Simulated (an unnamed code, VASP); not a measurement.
**SnS2: VASP beside the unnamed code**

```
S Sn
1.0
     3.66500    0.00000    0.00000
    -1.83250    3.17398    0.00000
     0.00000    0.00000   31.91554
S Sn
2 1
Direct
  0.00000 0.00000 0.44988
  0.66667 0.33333 0.55015
  0.33333 0.66667 0.50001
```

Alike in both runs: task single point; functional PBE; dispersion D3(BJ); k mesh 9 × 9 × 1; occupations gaussian, width 0.02 eV; no spin polarisation.

```csv
,VASP,unnamed code
version,VASP 6.6.1,unnamed code
potentials or method,"VASP PAW PBE potentials, release 64 (S, Sn_d), cutoff 400 eV","scalar-relativistic, plane waves, PAW"
valence electrons in the cell,26,26
```

|  | VASP | unnamed code | unnamed code less VASP |
| --- | --- | --- | --- |
| gap on the k mesh at the Fermi level (eV) | 1.22 | 1.22 | +0.001 |
| least direct gap on the mesh (eV) | 1.55 | 1.56 | 0.000 |
| rms of the force components (eV/Å) | 0.544 | 0.541 | -0.0029 |

The unnamed code's warnings: structure snapped to symmetry.

How long it took:

|  | VASP | unnamed code |
| --- | --- | --- |
| wall time | not given | 5 s |
| run on | 1 core | 1 thread |
| processor | Intel Xeon 6975P-C (Granite Rapids) | Intel Xeon Platinum 8488C (Sapphire Rapids) |
| launch command | `mpirun -np 1 vasp_std > vasp.out` | `dft run input.yaml --threads 1 --pin off --max-ram 3072MiB --backend cpu --events-out ev --progress --plain --runs-dir out` |

Each run was timed once on a host shared with other jobs, which can slow it. A run may also have computed things that aren't shown. The unnamed code was a development build. These times show the scale of the cost.
